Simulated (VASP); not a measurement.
A run of VASP 6.6.1 is set up as follows.

File INCAR:

```
PREC     = Accurate       # precision mode
ENCUT    = 520            # plane-wave cutoff, eV
EDIFF    = 1E-7           # SCF threshold, eV
ISMEAR   = -1             # smearing method
SIGMA    = 0.24           # smearing width, eV
LREAL    = Auto         
LASPH    = True           # aspherical terms in the spheres
NELM     = 80             # most SCF steps
ALGO     = Normal         # electronic algorithm
ISIF     = 2              # what is computed and relaxed
LWAVE    = False          # write WAVECAR
LCHARG   = True           # write CHGCAR
GGA      = PE             # functional
LELF     = True           # ELF
LVHAR    = True         
NBANDS   = 60             # bands
```

KPOINTS

```
Automatic mesh
0
Gamma
  2 2 2
```

The input POSCAR:

```
Be
1.0
    6.9826430000      0.0000000000      0.0000000000
   -3.4913210000      6.0471460000      0.0000000000
    0.0000000000      0.0000000000      7.2945340000
Be
36
Direct
   -0.0425386850     -0.0527686945     -0.0087051483
    0.1125172438      0.2823480697      0.1950501567
   -0.0280265981     -0.0430781727      0.5369774135
   -0.0015980055      0.1695179842      0.7929087725
   -0.0096476210      0.3512235359      0.0137774394
    0.0811824265      0.5504414810      0.2782357310
    0.0149925178      0.3495202530      0.5126441250
    0.1485187247      0.6549535930      0.7451058560
    0.0001700043      0.6874151873      0.0010692938
    0.1942678590      0.8797538541      0.3044060114
   -0.0386296742      0.6452465345      0.5432972141
    0.1546334793      0.9680434374      0.7350846538
    0.2956970782     -0.0294022999     -0.0388098815
    0.4687399585      0.2030875391      0.2245379897
    0.4245618555     -0.0169666815      0.5069000981
    0.4683095783      0.1861870046      0.7272020392
    0.2973057160      0.3078146286     -0.0514220648
    0.4947311604      0.6076585550      0.2535048846
    0.3003073958      0.1790266020      0.5308221197
    0.2836909694      0.4308148009      0.6554771011
    0.3067289973      0.6887877356      0.0049352022
    0.4814278932      0.9294301808      0.1922672511
    0.3186946820      0.6806682028      0.4637307880
    0.4911583035      0.8273324309      0.7377441794
    0.7409929900      0.0435908113     -0.0310369381
    0.8113793356      0.2453719490      0.2555475100
    0.7218357887      0.0053909729      0.5530031116
    0.8059569287      0.3074508206      0.7372095325
    0.6802058194      0.3528275983      0.0075947278
    0.7677864765      0.5651095575      0.2430312889
    0.6756821136      0.3428063420      0.4865423891
    0.6639572232      0.5343181726      0.8004623736
    0.6682337067      0.6920123973      0.0096099353
    0.8275318064      0.9431556638      0.2836233267
    0.6427882727      0.7026455124      0.5213218555
    0.7764170452      0.8282088774      0.7763210097
```

Potentials or basis: VASP PAW PBE potentials, release 64 (Be).

The run is started by

```console
$ cat potpaw_PBE.64/Be/POTCAR > POTCAR
$ mpirun -np 1 vasp_std > vasp.out
```

Question: Estimate the pressure.

Answer: 5.8 GPa.

Question: Estimate the largest force.

Answer: 4.082 eV/Å.

Question: What does it give for the band gap on the k mesh?

Answer: Zero (bands 36 and 37 overlap by 0.71 eV).

Forces on the atoms (eV/Å):
```
Be   2.404  2.432  1.283
Be   2.654 -1.143  2.722
Be  -0.376  0.404 -0.969
Be   0.611 -0.129 -2.194
Be  -0.973  2.183 -2.695
Be  -0.218 -0.303 -1.453
Be  -0.513 -0.643 -0.522
Be   1.246 -0.988  0.858
Be  -0.248 -1.415  0.018
Be  -1.904  0.143 -0.573
Be  -0.513  0.227 -0.882
Be  -0.857 -1.269  0.598
Be   1.102  1.009  1.447
Be  -1.442  0.797  1.169
Be  -0.743  1.720  0.001
Be   1.186  1.228  1.998
Be   1.048  0.292  0.293
Be  -1.261 -0.875 -0.124
Be  -1.138  1.107 -2.930
Be   1.288  1.636  1.752
Be   1.186 -1.687 -0.074
Be   1.200 -0.616  0.822
Be   0.713 -0.852  0.952
Be  -0.988 -0.735  0.200
Be  -1.883 -0.507  0.436
Be  -1.261 -0.796 -0.105
Be  -0.529  2.321 -0.082
Be   0.131  0.709  0.893
Be  -0.047 -0.923 -0.631
Be   0.606  0.445  0.970
Be  -0.671 -0.400  0.189
Be   0.489 -3.045 -2.675
Be  -1.129 -0.301  1.918
Be  -0.368 -1.185 -0.752
Be   0.726 -1.727 -0.321
Be   0.471  2.885 -1.536
```

Caveat: the k points lie up to 0.52 Å⁻¹ apart, too coarse for converged energies and pressures of a metal; forces of over 1 eV/Å act on the atoms, so gaps and moduli don't describe the material at rest.

Timing: the PBE single point behind this (36 atoms in its input) needed 8.6 min on one MPI rank of Intel Xeon 6975P-C (Granite Rapids). The host was shared with other jobs, which can slow a run.
